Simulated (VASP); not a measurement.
# CaSe (Fm-3m) in VASP: further runs

Aim: see how the results for CaSe move with the level of theory and the settings. Levels: RPBE, PBE. Tasks: single point.

All numbers are computed with VASP 6.6.1; they aren't measurements. Logs are shortened: lines on timing, memory, paths and dates and some standing lists are left out, and cuts for length are marked.

### Step 1. The cell of the first run

Symmetry: Fm-3m, No. 225, cubic system. The conventional cell has a = 5.940 Å, b = 5.940 Å, c = 5.940 Å, α = 90.00°, β = 90.00°, γ = 90.00°. Within 3.9 Å of Ca (site symmetry m-3m) lie 6 Se at 2.97 Å. Se (site symmetry m-3m) has 6 Ca at 2.97 Å within 3.9 Å.

### Step 2. Single point, RPBE

INCAR

```
PREC = Accurate ; ENCUT = 500
EDIFF = 1E-6 ; ISMEAR = 0
SIGMA = 0.1 ; LREAL = False
LASPH = True ; NELM = 120
ALGO = Normal ; ISIF = 2
LWAVE = False ; LCHARG = False
GGA = RP ; NBANDS = 15
GGA_COMPAT = False
```

KPOINTS

```
Automatic mesh
0
Gamma
  4 4 4
```

POSCAR

```
CaSe
1.0
    0.0000000000      2.9702381052      2.9702381052
    2.9702381052      0.0000000000      2.9702381052
    2.9702381052      2.9702381052      0.0000000000
Ca Se
1 1
Direct
    0.0000000000      0.0000000000      0.0000000000
    0.5000000000      0.5000000000      0.5000000000
```

Potentials or basis: VASP PAW PBE potentials, release 64 (Ca_sv, Se).

Command:

```sh
$ cat potpaw_PBE.64/Ca_sv/POTCAR potpaw_PBE.64/Se/POTCAR > POTCAR
$ mpirun -np 1 vasp_std > vasp.out
```

OUTCAR:

```text
PREC = Accurate
   ENCUT = 500
   EDIFF = 1E-6
   ISMEAR = 0
   LREAL = False
   LASPH = True
   NELM = 120
   ISIF = 2
   GGA = RP

 ion  position               nearest neighbor table
   1  0.000  0.000  0.000-   2 2.97   2 2.97   2 2.97   2 2.97   2 2.97   2 2.97
   2  0.500  0.500  0.500-   1 2.97   1 2.97   1 2.97   1 2.97   1 2.97   1 2.97

  LATTYP: Found a face centered cubic cell.
 ALAT       =     5.9404762104

  Lattice vectors:

 A1 = (   0.0000000000,   2.9702381052,   2.9702381052)
 A2 = (   2.9702381052,   0.0000000000,   2.9702381052)
 A3 = (   2.9702381052,   2.9702381052,   0.0000000000)

Analysis of symmetry for initial positions (statically):
=====================================================================
 Subroutine PRICEL returns:
 Original cell was already a primitive cell.

 Routine SETGRP: Setting up the symmetry group for a
 face centered cubic supercell.

 Subroutine GETGRP returns: Found 48 space group operations
 (whereof 48 operations were pure point group operations)
 out of a pool of 48 trial point group operations.

The static configuration has the point symmetry O_h .

Analysis of symmetry for dynamics (positions and initial velocities):
=====================================================================
 Subroutine PRICEL returns:
 Original cell was already a primitive cell.

 Routine SETGRP: Setting up the symmetry group for a
 face centered cubic supercell.

 Subroutine GETGRP returns: Found 48 space group operations
 (whereof 48 operations were pure point group operations)
 out of a pool of 48 trial point group operations.

The dynamic configuration has the point symmetry O_h .

 Subroutine INISYM returns: Found 48 space group operations
 (whereof 48 operations are pure point group operations),
 and found     1 'primitive' translations

----------------------------------------------------------------------------------------

                                     Primitive cell

  volume of cell :      52.4087

  direct lattice vectors                    reciprocal lattice vectors
     0.000000000  2.970238105  2.970238105    -0.168336673  0.168336673  0.168336673
     2.970238105  0.000000000  2.970238105     0.168336673 -0.168336673  0.168336673
     2.970238105  2.970238105  0.000000000     0.168336673  0.168336673 -0.168336673

  length of vectors
     4.200551012  4.200551012  4.200551012     0.291567670  0.291567670  0.291567670

  position of ions in fractional coordinates (direct lattice)
     0.000000000  0.000000000  0.000000000
     0.500000000  0.500000000  0.500000000

  ion indices of the primitive-cell ions
   primitive index   ion index
                 1           1
                 2           2

----------------------------------------------------------------------------------------

 KPOINTS: Automatic mesh

Automatic generation of k-mesh.
 Grid dimensions read from file:
 generate k-points for:    4    4    4

 Generating k-lattice:

  Cartesian coordinates                     Fractional coordinates (reciprocal lattice)
    -0.042084168  0.042084168  0.042084168     0.250000000  0.000000000  0.000000000
     0.042084168 -0.042084168  0.042084168     0.000000000  0.250000000  0.000000000
     0.042084168  0.042084168 -0.042084168     0.000000000  0.000000000  0.250000000

  Length of vectors
     0.072891918  0.072891918  0.072891918

  Shift w.r.t. Gamma in fractional coordinates (k-lattice)
     0.000000000  0.000000000  0.000000000

 Subroutine IBZKPT returns following result:
 ===========================================

 Found      8 irreducible k-points:

 Following reciprocal coordinates:
            Coordinates               Weight
  0.000000  0.000000  0.000000      1.000000
  0.250000  0.000000  0.000000      8.000000
  0.500000  0.000000  0.000000      4.000000
  0.250000  0.250000  0.000000      6.000000
  0.500000  0.250000  0.000000     24.000000
 -0.250000  0.250000  0.000000     12.000000
  0.500000  0.500000  0.000000      3.000000
 -0.250000  0.500000  0.250000      6.000000
   k-points           NKPTS =      8   k-points in BZ     NKDIM =      8   number of bands    NBANDS=     15
   number of dos      NEDOS =    301   number of ions     NIONS =      2
   total plane-waves  NPLWV =  32768
   dimension x,y,z NGX =    32 NGY =   32 NGZ =   32
   dimension x,y,z NGXF=    64 NGYF=   64 NGZF=   64
   ions per type =               1   1
   NGX,Y,Z   is equivalent  to a cutoff of  12.66, 12.66, 12.66 a.u.
   NGXF,Y,Z  is equivalent  to a cutoff of  25.33, 25.33, 25.33 a.u.
 SYSTEM =  unknown system
   PREC   = accura    normal or accurate (medium, high low for compatibility)
   ISTART =      0    job   : 0-new  1-cont  2-samecut
   ICHARG =      2    charge: 1-file 2-atom 10-const
   ISPIN  =      1    spin polarized calculation?
   LNONCOLLINEAR =      F non collinear calculations
   LSORBIT =      F    spin-orbit coupling
   LASPH  =      T    aspherical Exc in radial PAW
   ENCUT  =  500.0 eV  36.75 Ry    6.06 a.u.   7.66  7.66  7.66*2*pi/ulx,y,z
   NELM   =    120;   NELMIN=  2; NELMDL= -5     # of ELM steps
   EDIFF  = 0.1E-05   stopping-criterion for ELM
   LREAL  =      F    real-space projection
   EDIFFG = 0.1E-04   stopping-criterion for IOM
   NSW    =      0    number of steps for IOM
   IBRION =     -1    ionic relax: 0-MD 1-quasi-New 2-CG
   NFREE  =      0    steps in history (QN), initial steepest desc. (CG)
   ISIF   =      2    stress and relaxation
   ISYM   =      2    0-nonsym 1-usesym 2-fastsym
   POTIM  = 0.5000    time-step for ionic-motion
   TEBEG  =    0.0;   TEEND  =   0.0 temperature during run
   PSTRESS=    0.0 pullay stress
   NELECT =      16.0000    total number of electrons
   NUPDOWN=      -1.0000    fix difference up-down
   EMIN   =  10.00;   EMAX   =-10.00  energy-range for DOS
   EFERMI =   0.00;   METHOD = LEGACY
   ISMEAR =     0;   SIGMA  =   0.10  broadening in eV -4-tet -1-fermi 0-gaus
   EFERMI_NEDOS =   21; number of points for ismear=-14 and -15
   IALGO  =     38    algorithm
   IMIX   =      4    mixing-type and parameters
     AMIX     =   0.40;   BMIX     =  1.00
     AMIX_MAG =   1.60;   BMIX_MAG =  1.00
  volume/ion in A,a.u.               =      26.20       176.84
  Fermi-wavevector in a.u.,A,eV,Ry     =   1.102335  2.083111 16.533014  1.215142
  Thomas-Fermi vector in A             =   2.238776
   LORBIT       =      0    0 simple, 1 ext, 2 COOP (PROOUT), +10 PAW based schemes
   GGA     = RP    functional components
   LHFCALC =     F    Hartree Fock is set to
   AEXX    =    0.0000 exact exchange contribution
   IVDW    =     0    specifies the selected vdW correction
   LEPSILON=     F    determine dielectric tensor
   LRPA    =     F    only Hartree local field effects (RPA)
 non-spin polarized calculation
 Gauss-broadening in eV      SIGMA  =   0.10
  energy-cutoff  :      500.00
  volume of cell :       52.41
 maximum number of plane-waves:      1363
 NGX is ok and might be reduce to    32

 number of electron      15.9999996 magnetization

 Free energy of the ion-electron system (eV)
  ---------------------------------------------------
  ext. energy  EPLUGINS =         0.00000000
  ---------------------------------------------------
  free energy    TOTEN  =        -8.87324320 eV

  energy without entropy =       -8.87324320  energy(sigma->0) =       -8.87324320

 E-fermi :   3.0435     XC(G=0):  -8.9136

 val. band max:        2.4749744173   @ k =   0.0000   0.0000   0.0000
 cond. band min:       4.6286016598   @ k =   0.5000   0.5000   0.0000
 fundamental gap:      2.1536272425
 Fermi energy:         3.0434610125

 k-point     1 :       0.0000    0.0000    0.0000
  band No.  band energies     occupation
      1     -37.4445      2.00000
      2     -18.3745      2.00000
      3     -18.3745      2.00000
      4     -18.3745      2.00000
      5      -9.2350      2.00000
      6       2.4750      2.00000
      7       2.4750      2.00000
      8       2.4750      2.00000
      9       5.9224      0.00000
     10       6.2692      0.00000
     11       6.2692      0.00000
     12       6.2692      0.00000
     13       6.7862      0.00000
     14       6.7862      0.00000
     15      12.2993      0.00000

 k-point     2 :       0.2500    0.0000    0.0000
  band No.  band energies     occupation
      1     -37.4415      2.00000
      2     -18.4272      2.00000
      3     -18.3780      2.00000
      4     -18.3780      2.00000
      5      -8.9195      2.00000
      6       0.5363      2.00000
      7       1.8004      2.00000
      8       1.8004      2.00000
      9       6.2974      0.00000
     10       6.9787      0.00000
     11       6.9787      0.00000
     12       8.1493      0.00000
     13       8.1493      0.00000
     14       8.2537      0.00000
     15      11.8900      0.00000

 k-point     3 :       0.5000    0.0000    0.0000
  band No.  band energies     occupation
      1     -37.4384      2.00000
      2     -18.4786      2.00000
      3     -18.3816      2.00000
      4     -18.3816      2.00000
      5      -8.5661      2.00000
      6      -0.7153      2.00000
      7       1.3172      2.00000
      8       1.3172      2.00000
      9       7.0861      0.00000
     10       7.9960      0.00000
     11       8.0195      0.00000
     12       8.0195      0.00000
     13       9.9369      0.00000
     14       9.9369      0.00000
     15      10.5879      0.00000

 k-point     4 :       0.2500    0.2500    0.0000
  band No.  band energies     occupation
      1     -37.4405      2.00000
      2     -18.4185      2.00000
      3     -18.3896      2.00000
      4     -18.3896      2.00000
      5      -8.8854      2.00000
      6       0.4246      2.00000
      7       1.8816      2.00000
      8       1.8816      2.00000
      9       5.3116      0.00000
     10       7.0175      0.00000
     11       7.1346      0.00000
     12       7.8438      0.00000
     13       7.8438      0.00000
     14      10.4457      0.00000
     15      11.2493      0.00000

 k-point     5 :       0.5000    0.2500    0.0000
  band No.  band energies     occupation
      1     -37.4374      2.00000
      2     -18.4520      2.00000
      3     -18.4057      2.00000
      4     -18.3932      2.00000
      5      -8.6203      2.00000
      6      -0.0999      2.00000
      7       0.9214      2.00000
      8       1.4329      2.00000
      9       5.9715      0.00000
     10       8.1584      0.00000
     11       8.1913      0.00000
     12       8.3942      0.00000
     13       8.4755      0.00000
     14       9.3312      0.00000
     15      10.8270      0.00000

 k-point     6 :      -0.2500    0.2500    0.0000
  band No.  band energies     occupation
      1     -37.4384      2.00000
      2     -18.4468      2.00000
      3     -18.4083      2.00000
      4     -18.3817      2.00000
      5      -8.6549      2.00000
      6      -0.0901      2.00000
      7       1.0217      2.00000
      8       1.3733      2.00000
      9       7.2870      0.00000
     10       7.4068      0.00000
     11       7.5097      0.00000
     12       7.9328      0.00000
     13       8.8905      0.00000
     14       9.8954      0.00000
     15      11.5610      0.00000

 k-point     7 :       0.5000    0.5000    0.0000
  band No.  band energies     occupation
      1     -37.4364      2.00000
      2     -18.4499      2.00000
      3     -18.4048      2.00000
      4     -18.4048      2.00000
      5      -8.6715      2.00000
      6       0.0128      2.00000
      7       1.5616      2.00000
      8       1.5616      2.00000
      9       4.6286      0.00000
     10       7.5289      0.00000
     11       7.6110      0.00000
     12       8.4926      0.00000
     13       8.5359      0.00000
     14       8.5359      0.00000
     15      12.6502      0.00000

 k-point     8 :      -0.2500    0.5000    0.2500
  band No.  band energies     occupation
      1     -37.4364      2.00000
      2     -18.4273      2.00000
      3     -18.4273      2.00000
      4     -18.4106      2.00000
      5      -8.5873      2.00000
      6       0.5467      2.00000
      7       0.5467      2.00000
      8       0.8507      2.00000
      9       6.9454      0.00000
     10       6.9454      0.00000
     11       7.7577      0.00000
     12       8.2091      0.00000
     13       8.5414      0.00000
     14      11.0740      0.00000
     15      11.5121      0.00000

------------------------ aborting loop because EDIFF is reached ----------------------------------------

  FORCE on cell =-STRESS in cart. coord.  units (eV):
  Direction    XX          YY          ZZ          XY          YZ          ZX
  --------------------------------------------------------------------------------------
  -------------------------------------------------------------------------------------
  Total        0.8685911      0.8685911      0.8685911     -0.0000000      0.0000000     -0.0000000
  in kB       26.5535233     26.5535233     26.5535233     -0.0000000      0.0000000     -0.0000000
  external PRESSURE =      26.5535233 kB  Pullay stress =       0.0000000 kB

 VOLUME and BASIS-vectors are now :
 -----------------------------------------------------------------------------
  energy-cutoff  :      500.00
  volume of cell :       52.41
      direct lattice vectors                 reciprocal lattice vectors
     0.000000000  2.970238105  2.970238105    -0.168336673  0.168336673  0.168336673
     2.970238105  0.000000000  2.970238105     0.168336673 -0.168336673  0.168336673
     2.970238105  2.970238105  0.000000000     0.168336673  0.168336673 -0.168336673

 POSITION                                       TOTAL-FORCE (eV/Angst)
 -----------------------------------------------------------------------------------
      0.00000      0.00000      0.00000         0.000000     -0.000000      0.000000
      2.97024      2.97024      2.97024        -0.000000      0.000000     -0.000000
 -----------------------------------------------------------------------------------
    total drift:                                0.000000     -0.000000     -0.000000

  FREE ENERGIE OF THE ION-ELECTRON SYSTEM (eV)
  ---------------------------------------------------
  free  energy   TOTEN  =        -8.8732432024 eV

  energy  without entropy=       -8.8732432024  energy(sigma->0) =       -8.87324320
```

Wall time 7.1 s (1 thread of Intel Xeon Platinum 8259CL at 2.50GHz (Skylake/Cascade Lake), shared host); peak memory 0.17 GiB.

Results:

```
Free energy            : -8.8732 eV
Pressure               : 2.7 GPa
Band gap on the k mesh : 2.15 eV (least direct gap 3.07 eV)
```

Caveat: the k points lie up to 0.46 Å⁻¹ apart; the PAW data sets were made with another functional, which shifts forces and pressure a little.

### Step 3. Single point, PBE

INCAR

```
SYSTEM = CaSe
PREC = Accurate
ENCUT = 500
EDIFF = 1E-6
ISMEAR = 0
SIGMA = 0.1
LREAL = .FALSE.
LASPH = .TRUE.
NELM = 120
ALGO = Normal
ISIF = 2
LWAVE = .FALSE.
LCHARG = .TRUE.
GGA = PE
LELF = .TRUE.
LVHAR = .TRUE.
NBANDS = 15
GGA_COMPAT = .FALSE.
```

KPOINTS

```
Automatic mesh
0
G
  5 5 5
  0 0 0
```

POSCAR is that of step 2.

Potentials or basis: VASP PAW PBE potentials, release 64 (Ca_sv, Se).

Command:

```sh
$ cat potpaw_PBE.64/Ca_sv/POTCAR potpaw_PBE.64/Se/POTCAR > POTCAR
$ mpirun -np 1 vasp_std > vasp.out
```

Wall time 9.1 s (1 thread of Intel Xeon Platinum 8259CL at 2.50GHz (Skylake/Cascade Lake), shared host); peak memory 0.17 GiB.

The run converged. Its results:

```
Free energy            : -9.4810 eV
Pressure               : 0.6 GPa
Band gap on the k mesh : 2.17 eV (least direct gap 3.04 eV)
```

Levels at points of the mesh, in eV from the valence-band top:
| k point | band 4 | band 5 | band 6 | band 7 | band 8 | band 9 | band 10 | band 11 | band 12 | band 13 |
| --- | --- | --- | --- | --- | --- | --- | --- | --- | --- | --- |
| (0.00, 0.00, 0.00) | -20.78 | -11.75 | 0.00 | 0.00 | 0.00 | 3.27 | 3.71 | 3.71 | 3.71 | 4.26 |

Caveat: an odd mesh through Γ misses points on the zone boundary, where band edges can lie.

### Step 4. Single point, PBE

INCAR

```
SYSTEM = CaSe
PREC = Accurate
ENCUT = 500
EDIFF = 1E-6
ISMEAR = 0
SIGMA = 0.01
LREAL = .FALSE.
LASPH = .TRUE.
NELM = 120
ALGO = Normal
ISIF = 2
LWAVE = .FALSE.
LCHARG = .FALSE.
GGA = PE
NBANDS = 15
GGA_COMPAT = .FALSE.
```

KPOINTS

```
regular mesh
0
G
  6 6 6
  0 0 0
```

POSCAR is that of step 3.

Command:

```sh
$ cat potpaw_PBE.64/Ca_sv/POTCAR potpaw_PBE.64/Se/POTCAR > POTCAR
$ mpirun -np 1 vasp_std > vasp.out
```

Run time: 12 s. Hardware: 1 thread of Intel Xeon Platinum 8259CL at 2.50GHz (Skylake/Cascade Lake), shared host; peak memory 0.17 GiB.

The run converged. Its results:

```yaml
Free_energy: -9.4836 eV
Pressure: 0.6 GPa
Band_gap_on_the_k_mesh: 2.05 eV (least direct gap 2.97 eV)
```

Levels at points of the mesh, in eV from the valence-band top:
| k point | band 4 | band 5 | band 6 | band 7 | band 8 | band 9 | band 10 | band 11 | band 12 | band 13 |
| --- | --- | --- | --- | --- | --- | --- | --- | --- | --- | --- |
| (0.00, 0.00, 0.00) | -20.78 | -11.75 | 0.00 | 0.00 | 0.00 | 3.27 | 3.71 | 3.71 | 3.71 | 4.27 |
| (0.50, 0.00, 0.00) | -20.79 | -11.08 | -3.24 | -1.17 | -1.17 | 4.50 | 5.44 | 5.47 | 5.47 | 7.44 |
| (0.50, 0.50, 0.00) | -20.81 | -11.19 | -2.49 | -0.92 | -0.92 | 2.05 | 4.99 | 5.02 | 5.97 | 6.00 |

### Step 5. The runs side by side

| level | k mesh | smearing | gap on the mesh (eV) | pressure (GPa) |
| --- | --- | --- | --- | --- |
| RPBE | 4 × 4 × 4 | gaussian 0.1 eV | 2.15 | 2.7 |
| PBE | 5 × 5 × 5 | gaussian 0.1 eV | 2.17 | 0.6 |
| PBE | 6 × 6 × 6 | gaussian 0.01 eV | 2.05 | 0.6 |

Alike in all rows: task single point; potentials or basis VASP PAW PBE potentials, release 64 (Ca_sv, Se); no spin polarisation; cell as given; cutoff (eV) 500.

Caveats: some runs use coarse meshes; the PAW data sets were made with another functional, which shifts forces and pressure a little (at least some runs); an odd mesh through Γ misses points on the zone boundary, where band edges can lie (at least some runs).

Total energies depend on the potentials used, so only differences within one code and one set of settings carry meaning.
